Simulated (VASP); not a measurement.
# Si20H8Cl3 in VASP: a series of runs

The runs below take Si20H8Cl3 through single point, with PBE.

Program: VASP 6.6.1. These are calculated values, not measurements. Logs are shortened: lines on timing, memory, paths and dates and some standing lists are left out, and cuts for length are marked.

## (1) The cell of the first run

The cell holds a slab with vacuum, 31 atoms: a = 7.679 Å, b = 7.679 Å, c = 19.220 Å, α = 90.00°, β = 90.00°, γ = 90.00°.

## (2) Single point, PBE

File INCAR:

```
  PREC = Accurate
  ENCUT = 400
  EDIFF = 1E-6
  ISMEAR = -1
  SIGMA = 0.02
  LREAL = Auto
  LASPH = T
  NELM = 120
  ALGO = Normal
  ISIF = 2
  LWAVE = F
  LCHARG = F
  GGA = PE
  NBANDS = 76
  GGA_COMPAT = F
  NELMDL = -8
```

File KPOINTS:

```
Automatic mesh
0
Gamma
  1 1 1
```

File POSCAR:

```
Si20H8Cl3
1.0
    7.6791800000      0.0000000000      0.0000000000
    0.0000000000      7.6791800000      0.0000000000
    0.0000000000      0.0000000000     19.2197350000
H Si Cl
8 20 3
Direct
    0.4093926695      0.0000000000      0.0520298537
    0.0906086327      0.0000000000      0.0520298537
    0.9093939718      0.0000000000      0.0520298537
    0.5906099349      0.0000000000      0.0520298537
    0.4093926695      0.5000013022      0.0520298537
    0.0906086327      0.5000013022      0.0520298537
    0.9093939718      0.5000013022      0.0520298537
    0.5906099349      0.5000013022      0.0520298537
    0.2500006511      0.0000000000      0.0970616921
    0.7500019533      0.0000000000      0.0970616921
    0.2500006511      0.5000013022      0.0970616921
    0.7500019533      0.5000013022      0.0970616921
    0.2567070963      0.2746647429      0.1711209858
    0.7688581333      0.2463674507      0.1668961617
    0.2556262518      0.7539997760      0.1726610695
    0.7378782630      0.7587138210      0.1643883227
    0.0119023125      0.2606918968      0.2324537773
    0.5085569032      0.2358845606      0.2271207173
   -0.0433900495      0.7351435961      0.2479534707
    0.5163962819      0.7345315515      0.2401646016
    0.0029690670      0.0064720452      0.3031363336
    0.5202248157     -0.0125794681      0.3048689277
    0.0186608466      0.4867967674      0.3115443579
    0.5268531275      0.4792829443      0.2951705630
    0.2678410976      0.1285814371      0.3277516573
    0.7547420428      0.1195961027      0.3606657428
    0.2793657656      0.4249542269      0.3629706653
    0.7645347550      0.4287046273      0.3653380237
    0.7631934660     -0.0253803140      0.4596317275
    0.2481514953      0.4610518311      0.4704227191
    0.7484002198      0.4975531242      0.4690283191
```

Potentials or basis: VASP PAW PBE potentials, release 64 (H, Si, Cl).

Launch:

```bash
cat potpaw_PBE.64/H/POTCAR potpaw_PBE.64/Si/POTCAR potpaw_PBE.64/Cl/POTCAR > POTCAR
mpirun -np 1 vasp_gam > vasp.out
```

OUTCAR:

```text
PREC = Accurate
   ENCUT = 400
   EDIFF = 1E-6
   ISMEAR = -1
   LREAL = Auto
   LASPH = T
   NELM = 120
   ISIF = 2
   GGA = PE
   NELMDL = -8

 ion  position               nearest neighbor table
   1  0.409  0.000  0.052-   9 1.50
   2  0.091  0.000  0.052-   9 1.50
   3  0.909  0.000  0.052-  10 1.50
   4  0.591  0.000  0.052-  10 1.50
   5  0.409  0.500  0.052-  11 1.50
   6  0.091  0.500  0.052-  11 1.50
   7  0.909  0.500  0.052-  12 1.50
   8  0.591  0.500  0.052-  12 1.50
   9  0.250  0.000  0.097-   1 1.50   2 1.50  15 2.38  13 2.55
  10  0.750  0.000  0.097-   4 1.50   3 1.50  16 2.26  14 2.32
  11  0.250  0.500  0.097-   5 1.50   6 1.50  13 2.24  15 2.43
  12  0.750  0.500  0.097-   8 1.50   7 1.50  14 2.37  16 2.37
  13  0.257  0.275  0.171-  17 2.22  18 2.23  11 2.24   9 2.55
  14  0.769  0.246  0.167-  17 2.25  18 2.31  10 2.32  12 2.37
  15  0.256  0.754  0.173-   9 2.38  20 2.39  11 2.43  19 2.72
  16  0.738  0.759  0.164-  20 2.25  10 2.26  19 2.33  12 2.37
  17  0.012  0.261  0.232-  13 2.22  14 2.25  23 2.31  21 2.38  25 2.87
  18  0.509  0.236  0.227-  13 2.23  24 2.29  14 2.31  22 2.43  25 2.80
  19  0.957  0.735  0.248-  23 2.31  16 2.33  21 2.36  15 2.72
  20  0.516  0.735  0.240-  24 2.23  16 2.25  22 2.31  15 2.39
  21  0.003  0.006  0.303-  25 2.29  19 2.36  26 2.37  17 2.38
  22  0.520  0.987  0.305-  25 2.26  20 2.31  26 2.33  18 2.43
  23  0.019  0.487  0.312-  28 2.25  27 2.28  17 2.31  19 2.31
  24  0.527  0.479  0.295-  20 2.23  18 2.29  28 2.30  27 2.34
  25  0.268  0.129  0.328-  22 2.26  21 2.29  27 2.38  18 2.80  17 2.87
  26  0.755  0.120  0.361-  29 2.20  22 2.33  21 2.37  28 2.38
  27  0.279  0.425  0.363-  30 2.10  23 2.28  24 2.34  25 2.38
  28  0.765  0.429  0.365-  31 2.07  23 2.25  24 2.30  26 2.38
  29  0.763  0.975  0.460-  26 2.20
  30  0.248  0.461  0.470-  27 2.10
  31  0.748  0.498  0.469-  28 2.07

  LATTYP: Found a simple tetragonal cell.
 ALAT       =     7.6791800000
 C/A-ratio  =     2.5028368914

  Lattice vectors:

 A1 = (   7.6791800000,   0.0000000000,   0.0000000000)
 A2 = (   0.0000000000,   7.6791800000,   0.0000000000)
 A3 = (   0.0000000000,   0.0000000000,  19.2197350000)

Analysis of symmetry for initial positions (statically):
=====================================================================
 Subroutine PRICEL returns:
 Original cell was already a primitive cell.

 Routine SETGRP: Setting up the symmetry group for a
 simple tetragonal supercell.

 Subroutine GETGRP returns: Found  1 space group operations
 (whereof  1 operations were pure point group operations)
 out of a pool of 16 trial point group operations.

The static configuration has the point symmetry C_1 .

Analysis of symmetry for dynamics (positions and initial velocities):
=====================================================================
 Subroutine PRICEL returns:
 Original cell was already a primitive cell.

 Routine SETGRP: Setting up the symmetry group for a
 simple tetragonal supercell.

 Subroutine GETGRP returns: Found  1 space group operations
 (whereof  1 operations were pure point group operations)
 out of a pool of 16 trial point group operations.

The dynamic configuration has the point symmetry C_1 .

 Subroutine INISYM returns: Found  1 space group operations
 (whereof  1 operations are pure point group operations),
 and found     1 'primitive' translations

----------------------------------------------------------------------------------------

                                     Primitive cell

  volume of cell :    1133.3840

  direct lattice vectors                    reciprocal lattice vectors
     7.679180000  0.000000000  0.000000000     0.130222237  0.000000000  0.000000000
     0.000000000  7.679180000  0.000000000     0.000000000  0.130222237  0.000000000
     0.000000000  0.000000000 19.219735000     0.000000000  0.000000000  0.052029854

  length of vectors
     7.679180000  7.679180000 19.219735000     0.130222237  0.130222237  0.052029854

  position of ions in fractional coordinates (direct lattice)
     0.409392670  0.000000000  0.052029854
     0.090608633  0.000000000  0.052029854
     0.909393972  0.000000000  0.052029854
     0.590609935  0.000000000  0.052029854
     0.409392670  0.500001302  0.052029854
     0.090608633  0.500001302  0.052029854
[... 23 lines left out ...]
     0.248151495  0.461051831  0.470422719
     0.748400220  0.497553124  0.469028319

  ion indices of the primitive-cell ions
   primitive index   ion index
                 1           1
                 2           2
                 3           3
                 4           4
                 5           5
                 6           6
[... 23 lines left out ...]
                30          30
                31          31

----------------------------------------------------------------------------------------

 KPOINTS: Automatic mesh

Automatic generation of k-mesh.
 Grid dimensions read from file:
 generate k-points for:    1    1    1

 Generating k-lattice:

  Cartesian coordinates                     Fractional coordinates (reciprocal lattice)
     0.130222237  0.000000000  0.000000000     1.000000000  0.000000000  0.000000000
     0.000000000  0.130222237  0.000000000     0.000000000  1.000000000  0.000000000
     0.000000000  0.000000000  0.052029854     0.000000000  0.000000000  1.000000000

  Length of vectors
     0.130222237  0.130222237  0.052029854

  Shift w.r.t. Gamma in fractional coordinates (k-lattice)
     0.000000000  0.000000000  0.000000000

 Subroutine IBZKPT returns following result:
 ===========================================

 Found      1 irreducible k-points:

 Following reciprocal coordinates:
            Coordinates               Weight
  0.000000  0.000000  0.000000      1.000000
   k-points           NKPTS =      1   k-points in BZ     NKDIM =      1   number of bands    NBANDS=     76
   number of dos      NEDOS =    301   number of ions     NIONS =     31
   total plane-waves  NPLWV = 315000
   dimension x,y,z NGX =    50 NGY =   50 NGZ =  126
   dimension x,y,z NGXF=   100 NGYF=  100 NGZF=  252
   ions per type =               8  20   3
   NGX,Y,Z   is equivalent  to a cutoff of  10.82, 10.82, 10.90 a.u.
   NGXF,Y,Z  is equivalent  to a cutoff of  21.65, 21.65, 21.80 a.u.
 SYSTEM =  unknown system
   PREC   = accura    normal or accurate (medium, high low for compatibility)
   ISTART =      0    job   : 0-new  1-cont  2-samecut
   ICHARG =      2    charge: 1-file 2-atom 10-const
   ISPIN  =      1    spin polarized calculation?
   LNONCOLLINEAR =      F non collinear calculations
   LSORBIT =      F    spin-orbit coupling
   LASPH  =      T    aspherical Exc in radial PAW
   ENCUT  =  400.0 eV  29.40 Ry    5.42 a.u.  12.52 12.52 31.34*2*pi/ulx,y,z
   NELM   =    120;   NELMIN=  2; NELMDL= -8     # of ELM steps
   EDIFF  = 0.1E-05   stopping-criterion for ELM
   LREAL  =      T    real-space projection
   EDIFFG = 0.1E-04   stopping-criterion for IOM
   NSW    =      0    number of steps for IOM
   IBRION =     -1    ionic relax: 0-MD 1-quasi-New 2-CG
   NFREE  =      0    steps in history (QN), initial steepest desc. (CG)
   ISIF   =      2    stress and relaxation
   ISYM   =      2    0-nonsym 1-usesym 2-fastsym
   POTIM  = 0.5000    time-step for ionic-motion
   TEBEG  =    0.0;   TEEND  =   0.0 temperature during run
   PSTRESS=    0.0 pullay stress
   NELECT =     109.0000    total number of electrons
   NUPDOWN=      -1.0000    fix difference up-down
   EMIN   =  10.00;   EMAX   =-10.00  energy-range for DOS
   EFERMI =   0.00;   METHOD = LEGACY
   ISMEAR =    -1;   SIGMA  =   0.02  broadening in eV -4-tet -1-fermi 0-gaus
   EFERMI_NEDOS =   21; number of points for ismear=-14 and -15
   IALGO  =     38    algorithm
   IMIX   =      4    mixing-type and parameters
     AMIX     =   0.40;   BMIX     =  1.00
     AMIX_MAG =   1.60;   BMIX_MAG =  1.00
  volume/ion in A,a.u.               =      36.56       246.72
  Fermi-wavevector in a.u.,A,eV,Ry     =   0.750052  1.417393  7.654336  0.562578
  Thomas-Fermi vector in A             =   1.846714
   LORBIT       =      0    0 simple, 1 ext, 2 COOP (PROOUT), +10 PAW based schemes
   GGA     = PE    functional components
   LHFCALC =     F    Hartree Fock is set to
   AEXX    =    0.0000 exact exchange contribution
   IVDW    =     0    specifies the selected vdW correction
   LEPSILON=     F    determine dielectric tensor
   LRPA    =     F    only Hartree local field effects (RPA)
 non-spin polarized calculation
  energy-cutoff  :      400.00
  volume of cell :     1133.38
 maximum number of plane-waves:     10260
 NGX is ok and might be reduce to    50
   NGX = 25   NGY = 25   NGZ = 63

 number of electron     108.9999974 magnetization

 Free energy of the ion-electron system (eV)
  ---------------------------------------------------
  ext. energy  EPLUGINS =         0.00000000
  ---------------------------------------------------
  free energy    TOTEN  =      -132.29188489 eV

  energy without entropy =     -132.26415900  energy(sigma->0) =     -132.27802195

 E-fermi :  -0.5185     XC(G=0):  -4.7570

 val. band max:       -0.5184843216   @ k =   0.0000   0.0000   0.0000
 cond. band min:       0.1639891615   @ k =   0.0000   0.0000   0.0000
 fundamental gap:      0.6824734831
 Fermi energy:        -0.5184843215

 k-point     1 :       0.0000    0.0000    0.0000
  band No.  band energies     occupation
      1     -16.5298      2.00000
      2     -16.3977      2.00000
      3     -15.6929      2.00000
      4     -12.5938      2.00000
      5     -11.1976      2.00000
      6     -10.7696      2.00000
[... 58 lines left out ...]
     65       1.9819      0.00000
     66       2.0841      0.00000
 [bands above 66 left out]

------------------------ aborting loop because EDIFF is reached ----------------------------------------

  FORCE on cell =-STRESS in cart. coord.  units (eV):
  Direction    XX          YY          ZZ          XY          YZ          ZX
  --------------------------------------------------------------------------------------
  -------------------------------------------------------------------------------------
  Total       46.2329937     13.4014612     -2.5912797     -0.1974981     -4.0574928     -0.3997648
  in kB       65.3560066     18.9446090     -3.6630917     -0.2791879     -5.7357636     -0.5651165
  external PRESSURE =      26.8791746 kB  Pullay stress =       0.0000000 kB

 VOLUME and BASIS-vectors are now :
 -----------------------------------------------------------------------------
  energy-cutoff  :      400.00
  volume of cell :     1133.38
      direct lattice vectors                 reciprocal lattice vectors
     7.679180000  0.000000000  0.000000000     0.130222237  0.000000000  0.000000000
     0.000000000  7.679180000  0.000000000     0.000000000  0.130222237  0.000000000
     0.000000000  0.000000000 19.219735000     0.000000000  0.000000000  0.052029854

 POSITION                                       TOTAL-FORCE (eV/Angst)
 -----------------------------------------------------------------------------------
      3.14380      0.00000      1.00000        -0.915701      0.001683      0.077755
      0.69580      0.00000      1.00000         0.886234     -0.042268      0.163594
      6.98340      0.00000      1.00000        -0.876989     -0.234415      0.066931
      4.53540      0.00000      1.00000         0.842768      0.086091      0.187422
      3.14380      3.83960      1.00000        -0.884923     -0.021201     -0.002907
      0.69580      3.83960      1.00000         0.858790     -0.047182      0.147605
[... 23 lines left out ...]
      1.90560      3.54050      9.04140         0.287264     -0.037460     -0.401818
      5.74710      3.82080      9.01460        -0.150450      0.136928     -0.042282
 -----------------------------------------------------------------------------------
    total drift:                               -0.000546      0.000803      0.002303

  FREE ENERGIE OF THE ION-ELECTRON SYSTEM (eV)
  ---------------------------------------------------
  free  energy   TOTEN  =      -132.2918848893 eV

  energy  without entropy=     -132.2641590021  energy(sigma->0) =     -132.27802195
```

It took 2.9 min on 1 thread of Intel Xeon 8481C, shared host; peak memory 0.63 GiB.

Results:

| Property | Result |
| --- | --- |
| Free energy | -132.2919 eV |
| Largest force | 2.737 eV/Å |
| Band gap on the k mesh | zero (an odd number of electrons rules out a gap without spin polarisation) |

Forces on the atoms (eV/Å):
```
H   -0.916  0.002  0.078
H    0.886 -0.042  0.164
H   -0.877 -0.234  0.067
H    0.843  0.086  0.187
H   -0.885 -0.021 -0.003
H    0.859 -0.047  0.148
H   -0.898  0.109  0.078
H    0.879 -0.082  0.103
Si   0.103  0.800  0.904
Si   0.364  0.740 -0.525
Si   0.339  1.651 -0.017
Si   0.001  0.001  0.040
Si  -0.005 -2.039 -1.136
Si  -0.759  0.487 -0.674
Si  -1.332 -0.489  0.011
Si   0.822 -1.346  0.049
Si  -0.132 -0.581  0.168
Si   0.504 -0.324  0.066
Si   2.392  1.099 -0.752
Si  -1.534  0.978 -0.619
Si  -0.191  0.216  0.160
Si  -0.230  0.810  0.256
Si  -0.147  0.595 -0.362
Si  -0.077 -0.242  1.211
Si  -0.404 -0.593 -0.009
Si   0.637 -1.503  0.912
Si  -0.084 -0.348  0.151
Si  -0.220 -0.575  0.565
Cl  -0.074  0.796 -0.777
Cl   0.287 -0.037 -0.402
Cl  -0.150  0.137 -0.042
```

Caveat: the k points lie up to 0.82 Å⁻¹ apart, too coarse for converged energies and pressures of a metal; there is no dipole correction, which matters where the two faces differ; an odd number of electrons without spin polarisation forces a metal; a magnetic or distorted state may lie lower.

## (3) Single point, PBE

File INCAR:

```
  PREC = Accurate
  ENCUT = 400
  EDIFF = 1E-6
  ISMEAR = -1
  SIGMA = 0.02
  LREAL = Auto
  LASPH = True
  NELM = 120
  ALGO = Normal
  ISIF = 2
  LWAVE = False
  LCHARG = True
  GGA = PE
  LELF = True
  LVHAR = True
  NBANDS = 76
  GGA_COMPAT = False
  NELMDL = -8
```

KPOINTS is that of step 2.

File POSCAR:

```
Si20H8Cl3
1.0
    7.6791800000      0.0000000000      0.0000000000
    0.0000000000      7.6791800000      0.0000000000
    0.0000000000      0.0000000000     19.2197350000
H Si Cl
8 20 3
Direct
    0.4093926695      0.0000000000      0.0520298537
    0.0906086327      0.0000000000      0.0520298537
    0.9093939718      0.0000000000      0.0520298537
    0.5906099349      0.0000000000      0.0520298537
    0.4093926695      0.5000013022      0.0520298537
    0.0906086327      0.5000013022      0.0520298537
    0.9093939718      0.5000013022      0.0520298537
    0.5906099349      0.5000013022      0.0520298537
    0.2500006511      0.0000000000      0.0970616921
    0.7500019533      0.0000000000      0.0970616921
    0.2500006511      0.5000013022      0.0970616921
    0.7500019533      0.5000013022      0.0970616921
    0.2698204756      0.2756804763      0.1652832362
    0.7961917809      0.2591682966      0.1678118871
    0.2248026482      0.7583101321      0.1665735766
    0.7541560427      0.7516948424      0.1685142901
    0.0378165377      0.2829468771      0.2323497176
    0.5047674361      0.2403121167      0.2343008371
   -0.0107172901      0.7462515529      0.2508671425
    0.5009909912      0.7353128850      0.2350656760
   -0.0022788892      0.0158480463      0.3001029931
    0.5094554366     -0.0139207572      0.3074027816
    0.0119544014      0.4854685005      0.3134902744
    0.5182714821      0.4885157009      0.3060500054
    0.2659528752      0.1015863673      0.3303999769
    0.7580627098      0.1015473006      0.3642193818
    0.2811237658      0.4055120469      0.3680695910
    0.7548592428      0.4122575587      0.3740998510
    0.7430350636     -0.0319565370      0.4588356707
    0.2482686954      0.4555304082      0.4702354117
    0.7202331499      0.5144299261      0.4660938353
```

Potentials or basis: VASP PAW PBE potentials, release 64 (H, Si, Cl).

Launch:

```bash
cat potpaw_PBE.64/H/POTCAR potpaw_PBE.64/Si/POTCAR potpaw_PBE.64/Cl/POTCAR > POTCAR
mpirun -np 1 vasp_gam > vasp.out
```

Wall time 2.9 min (1 thread of Intel Xeon 8481C, shared host); peak memory 0.65 GiB.

Results (log left out):

- Free energy: -132.1355 eV
- Largest force: 2.889 eV/Å
- Band gap on the k mesh: zero (an odd number of electrons rules out a gap without spin polarisation)

Forces on the atoms (eV/Å):
```
H   -0.953 -0.225  0.177
H    0.869  0.123  0.081
H   -0.942 -0.264 -0.046
H    0.920  0.141  0.279
H   -0.912  0.258  0.013
H    0.831 -0.271  0.050
H   -0.896  0.120 -0.053
H    0.898 -0.094  0.166
Si  -0.183  1.453  0.177
Si   0.789  0.763  0.465
Si  -0.130  2.306 -0.976
Si   0.279  0.325  0.140
Si   0.381 -2.861 -0.118
Si  -2.435 -0.942 -0.548
Si   1.232 -1.118  1.030
Si  -0.149 -0.481  0.134
Si  -0.704 -1.789 -0.248
Si   1.687  0.287  0.005
Si   0.022 -0.140 -1.289
Si  -0.721  0.584  0.047
Si   0.309  0.702  0.133
Si   1.755 -0.502 -0.740
Si   0.321  1.186  1.201
Si   0.343 -0.315 -0.410
Si  -1.437  1.342  0.687
Si  -0.615 -0.430  0.086
Si  -1.236 -0.464 -1.463
Si   0.475 -0.649 -2.520
Cl   0.257  0.156  0.230
Cl   0.015  0.042  1.137
Cl  -0.069  0.758  2.174
```

Levels at points of the mesh, in eV from the Fermi level:
```
           k point  band 51  band 52  band 53  band 54  band 55  band 56  band 57  band 58
(0.00, 0.00, 0.00)    -1.12    -1.07    -0.98    -0.63     0.00     0.67     0.97     1.15
```

Caveat: the k points lie up to 0.82 Å⁻¹ apart, too coarse for converged energies and pressures of a metal; the atoms stand as in a frame of molecular dynamics; there is no dipole correction, which matters where the two faces differ; an odd number of electrons without spin polarisation forces a metal; a magnetic or distorted state may lie lower.

The gap in the log of VASP goes by the Fermi energy; the results here count the filled bands.